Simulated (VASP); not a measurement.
# Pb (Fm-3m) in VASP: a series of runs, part 2 of 2

VASP 6.6.1.

**3. Electric field gradients, PBE**

Contents of INCAR:

```
SYSTEM = Pb
  PREC = Accurate
  ENCUT = 520
  EDIFF = 1E-8
  ISMEAR = -1
  SIGMA = 0.05
  LREAL = .False.
  LASPH = .True.
  NELM = 100
  ALGO = Normal
  ISIF = 2
  LWAVE = .False.
  LCHARG = .False.
  GGA = PE
  LEFG = .True.
  NBANDS = 13
```

Contents of KPOINTS:

```
regular mesh
0
Gamma
  13 13 13
  0 0 0
```

Contents of POSCAR:

```
Pb
1.0
    0.0000000000      2.5204769711      2.5204769711
    2.5204769711      0.0000000000      2.5204769711
    2.5204769711      2.5204769711      0.0000000000
Pb
1
Direct
    0.0000000000      0.0000000000      0.0000000000
```

Potentials or basis: VASP PAW PBE potentials, release 64 (Pb_d).

Launch:

```
$ cat potpaw_PBE.64/Pb_d/POTCAR > POTCAR
$ mpirun -np 1 vasp_std > vasp.out
```

OUTCAR:

```text
SYSTEM = Pb
   PREC = Accurate
   ENCUT = 520
   EDIFF = 1E-8
   ISMEAR = -1
   LREAL = .False.
   LASPH = .True.
   NELM = 100
   ISIF = 2
   GGA = PE

 ion  position               nearest neighbor table
   1  0.000  0.000  0.000-

  LATTYP: Found a face centered cubic cell.
 ALAT       =     5.0409539422

  Lattice vectors:

 A1 = (   0.0000000000,   2.5204769711,   2.5204769711)
 A2 = (   2.5204769711,   0.0000000000,   2.5204769711)
 A3 = (   2.5204769711,   2.5204769711,   0.0000000000)

[... 587 lines left out ...]
    total drift:                               -0.000000     -0.000000     -0.000000

  FREE ENERGIE OF THE ION-ELECTRON SYSTEM (eV)
  ---------------------------------------------------
  free  energy   TOTEN  =        -3.5644442452 eV

  energy  without entropy=       -3.5588585200  energy(sigma->0) =       -3.56165138

 Electric field gradients (V/A^2)
---------------------------------------------------------------------
 ion       V_xx      V_yy      V_zz      V_xy      V_xz      V_yz
---------------------------------------------------------------------
   1      -0.000     0.000     0.000     0.000     0.000     0.000
---------------------------------------------------------------------

 Electric field gradients after diagonalization (V/A^2)
 (convention: |V_zz| > |V_xx| > |V_yy|)
----------------------------------------------------------------------
 ion       V_xx      V_yy      V_zz     asymmetry (V_yy - V_xx)/ V_zz
----------------------------------------------------------------------
   1      -0.000    -0.000     0.000       0.000
----------------------------------------------------------------------

           NMR quadrupolar parameters

 Cq : quadrupolar parameter    Cq=e*Q*V_zz/h
 eta: asymmetry parameters     (V_yy - V_xx)/ V_zz
 Q  : nuclear electric quadrupole moment in mb (millibarn)
----------------------------------------------------------------------
 ion       Cq(MHz)       eta       Q (mb)
----------------------------------------------------------------------
   1       0.000       0.000       1.000
----------------------------------------------------------------------
```

Wall time 16 s (1 thread of Intel Xeon 6975P-C (Granite Rapids), shared host); peak memory 0.17 GiB.

What came out:

| Property | Result |
| --- | --- |
| Free energy | -3.5644 eV |
| Pressure | -0.1 GPa |
| Band gap on the k mesh | zero (bands 7 and 8 overlap by 8.55 eV) |
| Largest electric field gradient by atom | under 0.05 V/Å² on every atom |

Levels at points of the mesh, in eV from the Fermi level:
```tsv
k point	band 4	band 5	band 6	band 7	band 8	band 9	band 10	band 11
(0.00, 0.00, 0.00)	-16.97	-16.97	-11.44	6.94	6.94	6.94	9.67	10.60
```

Caveat: spin-orbit coupling is left out, which moves the levels of the heavy elements.

**4. Electric field gradients, PBE (32.98 Å³/atom)**

This run uses another cell than the first one, of 32.98 Å³/atom.

Contents of INCAR:

```
ALGO = Normal
EDIFF = 1E-8
ENCUT = 520
GGA = PE
ISIF = 2
ISMEAR = -1
LASPH = True
LCHARG = False
LEFG = True
LREAL = False
LWAVE = False
NBANDS = 13
NELM = 100
PREC = Accurate
SIGMA = 0.05
```

Contents of KPOINTS:

```
k-points
0
Gamma
  13 13 13
```

Contents of POSCAR:

```
Pb
1.0
    0.0000000000      2.5454338117      2.5454338117
    2.5454338117      0.0000000000      2.5454338117
    2.5454338117      2.5454338117      0.0000000000
Pb
1
Direct
    0.0000000000      0.0000000000      0.0000000000
```

Potentials or basis: VASP PAW PBE potentials, release 64 (Pb_d).

Launch:

```
$ cat potpaw_PBE.64/Pb_d/POTCAR > POTCAR
$ mpirun -np 1 vasp_std > vasp.out
```

OUTCAR:

```text
EDIFF = 1E-8
   ENCUT = 520
   GGA = PE
   ISIF = 2
   ISMEAR = -1
   LASPH = True
   LREAL = False
   NELM = 100
   PREC = Accurate

 ion  position               nearest neighbor table
   1  0.000  0.000  0.000-

  LATTYP: Found a face centered cubic cell.
 ALAT       =     5.0908676234

  Lattice vectors:

 A1 = (   0.0000000000,   2.5454338117,   2.5454338117)
 A2 = (   2.5454338117,   0.0000000000,   2.5454338117)
[... 589 lines left out ...]
    total drift:                               -0.000000     -0.000000     -0.000000

  FREE ENERGIE OF THE ION-ELECTRON SYSTEM (eV)
  ---------------------------------------------------
  free  energy   TOTEN  =        -3.5613443599 eV

  energy  without entropy=       -3.5556032724  energy(sigma->0) =       -3.55847382

 Electric field gradients (V/A^2)
---------------------------------------------------------------------
 ion       V_xx      V_yy      V_zz      V_xy      V_xz      V_yz
---------------------------------------------------------------------
   1      -0.000    -0.000    -0.000    -0.001    -0.001    -0.001
---------------------------------------------------------------------

 Electric field gradients after diagonalization (V/A^2)
 (convention: |V_zz| > |V_xx| > |V_yy|)
----------------------------------------------------------------------
 ion       V_xx      V_yy      V_zz     asymmetry (V_yy - V_xx)/ V_zz
----------------------------------------------------------------------
   1       0.001     0.001    -0.001       0.000
----------------------------------------------------------------------

           NMR quadrupolar parameters

 Cq : quadrupolar parameter    Cq=e*Q*V_zz/h
 eta: asymmetry parameters     (V_yy - V_xx)/ V_zz
 Q  : nuclear electric quadrupole moment in mb (millibarn)
----------------------------------------------------------------------
 ion       Cq(MHz)       eta       Q (mb)
----------------------------------------------------------------------
   1      -0.000       0.000       1.000
----------------------------------------------------------------------
```

OSZICAR:

```text
N       E                     dE             d eps       ncg     rms          rms(c)
DAV:   1     0.108421085445E+03    0.10842E+03   -0.72130E+03  2212   0.123E+03
DAV:   2     0.191187274016E+01   -0.10651E+03   -0.10302E+03  2279   0.306E+02
DAV:   3    -0.343687252531E+01   -0.53487E+01   -0.53213E+01  2695   0.740E+01
DAV:   4    -0.356432994946E+01   -0.12746E+00   -0.12743E+00  2743   0.125E+01
DAV:   5    -0.356997933468E+01   -0.56494E-02   -0.56491E-02  2950   0.244E+00    0.458E-01
DAV:   6    -0.356273954701E+01    0.72398E-02   -0.12232E-02  2893   0.181E+00    0.239E-01
DAV:   7    -0.356130881626E+01    0.14307E-02   -0.53246E-03  2829   0.114E+00    0.899E-02
DAV:   8    -0.356134688356E+01   -0.38067E-04   -0.43935E-04  2792   0.337E-01    0.112E-02
DAV:   9    -0.356134446545E+01    0.24181E-05   -0.12859E-05  2887   0.611E-02    0.492E-03
DAV:  10    -0.356134434702E+01    0.11843E-06   -0.15834E-06  2629   0.132E-02    0.373E-04
DAV:  11    -0.356134436414E+01   -0.17121E-07   -0.68084E-08  3207   0.329E-03    0.974E-05
DAV:  12    -0.356134435991E+01    0.42314E-08   -0.28161E-09  1817   0.931E-04
   1 F= -.35613444E+01 E0= -.35584738E+01  d E =-.574109E-02
```

Run time: 15 s. Hardware: 1 thread of Intel Xeon 6975P-C (Granite Rapids), shared host; peak memory 0.17 GiB.

What came out:

```
Free energy                             : -3.5613 eV
Pressure                                : -1.1 GPa
Band gap on the k mesh                  : zero (bands 7 and 8 overlap by 8.27 eV)
Largest electric field gradient by atom : under 0.05 V/Å² on every atom
```

Levels at points of the mesh, in eV from the Fermi level:
```csv
k point,band 4,band 5,band 6,band 7,band 8,band 9,band 10,band 11
"(0.00, 0.00, 0.00)",-16.95,-16.95,-11.24,6.74,6.74,6.74,9.66,10.25
```

Caveat: spin-orbit coupling is left out, which moves the levels of the heavy elements.

**5. Electric field gradients, PBE (33.95 Å³/atom)**

This run uses another cell than the first one, of 33.95 Å³/atom.

Contents of INCAR:

```
SYSTEM = Pb
PREC = Accurate
ENCUT = 520
EDIFF = 1E-8
ISMEAR = -1
SIGMA = 0.05
LREAL = .False.
LASPH = .True.
NELM = 100
ALGO = Normal
ISIF = 2
LWAVE = .False.
LCHARG = .False.
GGA = PE
LEFG = .True.
NBANDS = 13
```

Contents of KPOINTS:

```
regular mesh
0
Gamma
  13 13 13
  0 0 0
```

Contents of POSCAR:

```
Pb
1.0
    0.0000000000      2.5699106384      2.5699106384
    2.5699106384      0.0000000000      2.5699106384
    2.5699106384      2.5699106384      0.0000000000
Pb
1
Direct
    0.0000000000      0.0000000000      0.0000000000
```

Potentials or basis: VASP PAW PBE potentials, release 64 (Pb_d).

Launch:

```
$ cat potpaw_PBE.64/Pb_d/POTCAR > POTCAR
$ mpirun -np 1 vasp_std > vasp.out
```

OUTCAR:

```text
SYSTEM = Pb
   PREC = Accurate
   ENCUT = 520
   EDIFF = 1E-8
   ISMEAR = -1
   LREAL = .False.
   LASPH = .True.
   NELM = 100
   ISIF = 2
   GGA = PE

 ion  position               nearest neighbor table
   1  0.000  0.000  0.000-

  LATTYP: Found a face centered cubic cell.
 ALAT       =     5.1398212768

  Lattice vectors:

 A1 = (   0.0000000000,   2.5699106384,   2.5699106384)
 A2 = (   2.5699106384,   0.0000000000,   2.5699106384)
 A3 = (   2.5699106384,   2.5699106384,   0.0000000000)

[... 587 lines left out ...]
    total drift:                               -0.000000     -0.000000     -0.000000

  FREE ENERGIE OF THE ION-ELECTRON SYSTEM (eV)
  ---------------------------------------------------
  free  energy   TOTEN  =        -3.5524563300 eV

  energy  without entropy=       -3.5468396340  energy(sigma->0) =       -3.54964798

 Electric field gradients (V/A^2)
---------------------------------------------------------------------
 ion       V_xx      V_yy      V_zz      V_xy      V_xz      V_yz
---------------------------------------------------------------------
   1       0.000    -0.000    -0.000    -0.001    -0.001    -0.001
---------------------------------------------------------------------

 Electric field gradients after diagonalization (V/A^2)
 (convention: |V_zz| > |V_xx| > |V_yy|)
----------------------------------------------------------------------
 ion       V_xx      V_yy      V_zz     asymmetry (V_yy - V_xx)/ V_zz
----------------------------------------------------------------------
   1       0.001     0.001    -0.002       0.000
----------------------------------------------------------------------

           NMR quadrupolar parameters

 Cq : quadrupolar parameter    Cq=e*Q*V_zz/h
 eta: asymmetry parameters     (V_yy - V_xx)/ V_zz
 Q  : nuclear electric quadrupole moment in mb (millibarn)
----------------------------------------------------------------------
 ion       Cq(MHz)       eta       Q (mb)
----------------------------------------------------------------------
   1      -0.000       0.000       1.000
----------------------------------------------------------------------
```

stdout:

```text
POSCAR found type information on POSCAR Pb
 POSCAR found :  1 types and       1 ions
 scaLAPACK will be used
 LDA part: xc-table for (Slater+PW92), standard interpolation
 POSCAR, INCAR and KPOINTS ok, starting setup
 FFT: planning ... GRIDC
 FFT: planning ... GRID_SOFT
 FFT: planning ... GRID
 WAVECAR not read
 entering main loop
ion   1
```

Run time: 14 s. Hardware: 1 thread of Intel Xeon 6975P-C (Granite Rapids), shared host; peak memory 0.17 GiB.

Results:

- Free energy: -3.5525 eV
- Pressure: -2.0 GPa
- Band gap on the k mesh: zero (bands 7 and 8 overlap by 8.00 eV)
- Largest electric field gradient by atom: under 0.05 V/Å² on every atom

Levels at points of the mesh, in eV from the Fermi level:
```tsv
k point	band 3	band 4	band 5	band 6	band 7	band 8	band 9	band 10	band 11	band 12
(0.00, 0.00, 0.00)	-17.03	-16.93	-16.93	-11.06	6.54	6.54	6.54	9.65	9.91	11.67
```

Caveat: spin-orbit coupling is left out, which moves the levels of the heavy elements.

**6. Summary**

```tsv
cell	gap on the mesh (eV)	pressure (GPa)
a = 3.564 Å, angles 60.0°, 1 atom	none	-0.1
a = 3.600 Å, angles 60.0°, 1 atom	none	-1.1
a = 3.634 Å, angles 60.0°, 1 atom	none	-2.0
```

Alike in all rows: task electric field gradients; level PBE; potentials or basis VASP PAW PBE potentials, release 64 (Pb_d); no spin polarisation; k mesh 13 × 13 × 13; cutoff (eV) 520; smearing fermi-dirac 0.05 eV.

Caveats: spin-orbit coupling is left out, which moves the levels of the heavy elements.

Total energies depend on the potentials used, so only differences within one code and one set of settings carry meaning.
